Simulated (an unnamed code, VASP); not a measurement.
**LiCl: VASP beside the unnamed code**

```xyz
2
Lattice="0.0000 2.6340 2.6340 2.6340 0.0000 2.6340 2.6340 2.6340 0.0000" Properties=species:S:1:pos:R:3 pbc="T T T"
Li    0.0000    0.0000    0.0000
Cl    2.6340    2.6340    2.6340
```

Alike in both runs: task single point; functional PBE; k mesh 8 × 8 × 8; occupations methfessel-paxton of order 1, width 0.033 eV; no spin polarisation.

|  | VASP | unnamed code |
| --- | --- | --- |
| version | VASP 6.6.1 | unnamed code |
| potentials or method | VASP PAW PBE potentials, release 64 (Li_sv, Cl) | PAW plane waves |
| plane-wave cutoff (eV) | 750 | 420 |
| valence electrons in the cell | 10 | 10 |

```csv
,VASP,unnamed code,unnamed code less VASP
gap on the k mesh at the Fermi level (eV),5.90,5.90,-0.006
pressure (GPa),-1.9,-1.9,+0.06
```
